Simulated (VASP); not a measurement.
A run of VASP 6.6.1:

File INCAR:

```
PREC     = Accurate       # precision mode
ENCUT    = 500            # plane-wave cutoff, eV
EDIFF    = 1E-6           # SCF threshold, eV
ISMEAR   = 0              # smearing method
SIGMA    = 0.05           # smearing width, eV
LREAL    = False          # projectors in reciprocal space
LASPH    = True           # aspherical terms in the spheres
NELM     = 200            # most SCF steps
ALGO     = Normal         # electronic algorithm
ISIF     = 2              # what is computed and relaxed
LWAVE    = False          # write WAVECAR
LCHARG   = False          # write CHGCAR
GGA      = PE             # functional
NBANDS   = 15             # bands
GGA_COMPAT= False        
LMAXMIX  = 6              # l up to which the mixer works
```

File KPOINTS:

```
regular mesh
0
Gamma
  8 8 8
```

Contents of POSCAR:

```
AcSb
1.0
    4.0200523749      0.0000000000      0.0000000000
    0.0000000000      4.0200523749      0.0000000000
    0.0000000000      0.0000000000      4.0200523749
Ac Sb
1 1
Direct
    0.0000000000      0.0000000000      0.0000000000
    0.5000000000      0.5000000000      0.5000000000
```

Potentials or basis: VASP PAW PBE potentials, release 64 (Ac, Sb).

Command:

```console
$ cat potpaw_PBE.64/Ac/POTCAR potpaw_PBE.64/Sb/POTCAR > POTCAR
$ mpirun -np 1 vasp_std > vasp.out
```

Hardware: 1 thread of Intel(R) Xeon(R) Platinum 8375C CPU @ 2.90GHz (Ice Lake), with other jobs on the host.

**Question.** Estimate the wall time of this run.

**Answer.** Wall time 24 s on 1 thread of Intel(R) Xeon(R) Platinum 8375C CPU @ 2.90GHz (Ice Lake) (shared host), peak memory 0.2 GiB. Counts: scf iterations 11, k points 35.
